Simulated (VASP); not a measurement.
Input of a VASP 6.6.1 run:

The input POSCAR:

```
NbH2
1.0
    0.0000000000      2.2590770600      2.2590770600
    2.2590770600      0.0000000000      2.2590770600
    2.2590770600      2.2590770600      0.0000000000
Nb H
1 2
Direct
    0.0000000000      0.0000000000      0.0000000000
    0.2500000000      0.2500000000      0.2500000000
    0.7500000000      0.7500000000      0.7500000000
```

File INCAR.step1:

```
  PREC = Accurate
  ENCUT = 520
  ISMEAR = -1
  SIGMA = 0.1
  LREAL = False
  LASPH = True
  NELM = 60
  NBANDS = 14
  GGA = PE
  ALGO = Normal
  EDIFF = 1E-4
  LWAVE = True
  LCHARG = False
```

INCAR.step2

```
  PREC = Accurate
  ENCUT = 520
  EDIFF = 1E-6
  ISMEAR = -1
  SIGMA = 0.1
  LREAL = False
  LASPH = True
  NELM = 60
  ALGO = Normal
  ISIF = 2
  LWAVE = False
  LCHARG = True
  METAGGA = R2SCAN
  LMIXTAU = True
  LELF = True
  LVHAR = True
  NBANDS = 14
  ISTART = 1
```

KPOINTS

```
Automatic mesh
0
Gamma
  13 13 13
```

Potentials or basis: VASP PAW PBE potentials, release 64 (Nb_sv, H).

Command:

```sh
$ cat potpaw_PBE.64/Nb_sv/POTCAR potpaw_PBE.64/H/POTCAR > POTCAR
$ cp INCAR.step1 INCAR
$ mpirun -np 1 vasp_std > vasp.out
$ cp INCAR.step2 INCAR
$ mpirun -np 1 vasp_std > vasp.out
```

Q: What does it give for the pressure?

A: 3.5 GPa.

Q: What does it give for the band gap on the k mesh?

A: Zero (an odd number of electrons rules out a gap without spin polarisation).

Caveat: the cell stands under pressure; the PAW data sets were made with another functional, which shifts forces and pressure a little; an odd number of electrons without spin polarisation forces a metal; a magnetic or distorted state may lie lower.

Timing: the r2SCAN single point behind this (3 atoms in its input) took 34 s (wall time) on one MPI rank of Intel Xeon 6975P-C (Granite Rapids). The host was shared with other jobs.
